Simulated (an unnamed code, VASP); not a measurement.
This is a calculation of SiC for VASP 6.6.1.

Contents of INCAR:

```
ALGO = Normal
EDIFF = 1E-6
ENCUT = 1300
GGA = VW
GGA_COMPAT = F
ISIF = 2
ISMEAR = -1
LASPH = T
LCHARG = F
LREAL = F
LWAVE = F
NBANDS = 26
NELM = 120
PREC = Accurate
SIGMA = 0.05
```

File KPOINTS:

```
k-points
0
Gamma
  10 10 3
```

Contents of POSCAR:

```
SiC
1.0
    3.0341256196      0.0000000000      0.0000000000
   -1.5170628097      2.6276298648      0.0000000000
    0.0000000000      0.0000000000      9.9345399781
Si C
4 4
Direct
    0.0000000000      0.0000000000      0.1878943800
    0.0000000000      0.0000000000      0.6878943800
    0.3333333333      0.6666666667      0.4378419800
    0.6666666667      0.3333333333      0.9378419800
    0.0000000000      0.0000000000      0.0004600500
    0.0000000000      0.0000000000      0.5004600500
    0.3333333333      0.6666666667      0.2498025900
    0.6666666667      0.3333333333      0.7498025900
```

Potentials or basis: VASP PAW PBE potentials, release 64 (Si, C_h).

Command:

```console
$ cat potpaw_PBE.64/Si/POTCAR potpaw_PBE.64/C_h/POTCAR > POTCAR
$ mpirun -np 1 vasp_std > vasp.out
```

Question: Translate it to the unnamed code. Potentials there: unnamed-code PAW.

Answer: As run (the cutoff follows the program's own potentials):

Contents of input.yaml:

```yaml
crystal:
  lattice:
    - [3.0341256196, 0.0, 0.0]
    - [-1.5170628097, 2.6276298648, 0.0]
    - [0.0, 0.0, 9.9345399781]
  atoms:
    - { symbol: Si, position: [0.0, 0.0, 0.18789438] }
    - { symbol: Si, position: [0.0, 0.0, 0.68789438] }
    - { symbol: Si, position: [0.3333333333, 0.6666666667, 0.43784198] }
    - { symbol: Si, position: [0.6666666667, 0.3333333333, 0.93784198] }
    - { symbol: C, position: [0.0, 0.0, 0.00046005] }
    - { symbol: C, position: [0.0, 0.0, 0.50046005] }
    - { symbol: C, position: [0.3333333333, 0.6666666667, 0.24980259] }
    - { symbol: C, position: [0.6666666667, 0.3333333333, 0.74980259] }
hamiltonian:
  xc: { exchange: slater, correlation: vwn5 }
  pseudopotentials: { kind: paw }
kpoints:
  mp_grid: { grid: [10, 10, 3] }
scf:
  occupations: { method: fermi_dirac, width: 0.05 }
output:
  forces: true
  stress: true
  eigenvalues: true
```

Potentials or basis: unnamed-code PAW.

Command:

```bash
$ dft run input.yaml --threads 2 --pin off --max-ram 5120MiB --backend cpu --events-out ev --progress --plain --runs-dir out
```

Both were run:

|  | VASP | unnamed code | unnamed code less VASP |
| --- | --- | --- | --- |
| gap on the k mesh at the Fermi level (eV) | 2.19 | 2.19 | +0.002 |
| least direct gap on the mesh (eV) | 3.33 | 3.32 | -0.008 |
| pressure (GPa) | 6.9 | 5.6 | -1.31 |
| traceless stress, the component that is largest in VASP (GPa) | -0.12 | -0.13 | -0.007 |
| rms of the force components (eV/Å) | 0.004 | 0.004 | -0.0001 |

VASP's potentials were made for PBE, not for SVWN5. Atom by atom the forces differ by 0.001 eV/Å (rms over components). With one functional, cell and mesh, what is left measures potentials, basis and numerics.

Noted on the unnamed code's run: odd divisions of the mesh miss points on the zone boundary, where band edges often lie, so the gap on the mesh can be too wide.

How long it took:

|  | VASP | unnamed code |
| --- | --- | --- |
| wall time | not given | 2.4 s |
| run on | 1 core | 2 threads |
| processor | Intel Xeon 6975P-C (Granite Rapids) | Arm Neoverse V1 |
| launch command | `mpirun -np 1 vasp_std > vasp.out` | `dft run input.yaml --threads 2 --pin off --max-ram 5120MiB --backend cpu --events-out ev --progress --plain --runs-dir out` |

Each time is that of a single run on a shared host, so it is rough. A time includes anything else that the run computed. The unnamed code was a development build. These times show the scale of the cost.
